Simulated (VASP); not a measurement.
Input of a VASP 6.6.1 run:

File INCAR:

```
ALGO = Normal
EDIFF = 1E-7
EDIFFG = -0.01
ENCUT = 600
GGA = PE
GGA_COMPAT = F
IBRION = 2
ISIF = 3
ISMEAR = 0
KPAR = 4
LASPH = T
LCHARG = F
LREAL = F
LWAVE = F
NELM = 120
NELMIN = 4
NSW = 100
PREC = Accurate
SIGMA = 0.02
```

The input KPOINTS:

```
k-points
0
Gamma
  6 6 6
```

POSCAR

```
SnO2
1.0
    4.7882822638      0.0000000000      0.0000000000
    0.0000000000      5.8225653461      0.0000000000
    0.0000000000      0.0000000000      5.3071153310
Sn O
4 8
Direct
    0.5000000000      0.6652246670      0.7500000000
    0.0000000000      0.8347753330      0.2500000000
    0.5000000000      0.3347753330      0.2500000000
    0.0000000000      0.1652246670      0.7500000000
    0.7300820363      0.6072753691      0.0783814682
    0.2300820363      0.8927246309      0.9216185318
    0.7699179637      0.8927246309      0.5783814682
    0.2699179637      0.6072753691      0.4216185318
    0.7300820363      0.3927246309      0.5783814682
    0.2300820363      0.1072753691      0.4216185318
    0.7699179637      0.1072753691      0.0783814682
    0.2699179637      0.3927246309      0.9216185318
```

Potentials or basis: VASP PAW PBE potentials, release 64 (Sn_d, O).

Run with:

```bash
$ cat potpaw_PBE.64/Sn_d/POTCAR potpaw_PBE.64/O/POTCAR > POTCAR
$ mpirun -np 4 vasp_std > vasp.out
```

(1) Estimate the relaxed cell.

(2) Predict the band gap on the k mesh.

Results:

(1) a = 4.792 Å, b = 5.829 Å, c = 5.311 Å, α = 90.00°, β = 90.00°, γ = 90.00°.

(2) 0.96 eV (least direct gap 0.97 eV).

Caveat: spin-orbit coupling is left out, which moves the levels of the heavy elements.

Timing: the PBE cell relaxation behind this (12 atoms in its input) took 13 min (wall time) on 4 MPI ranks of virtual AMD Turin. The host was shared with other jobs, which can slow a run.
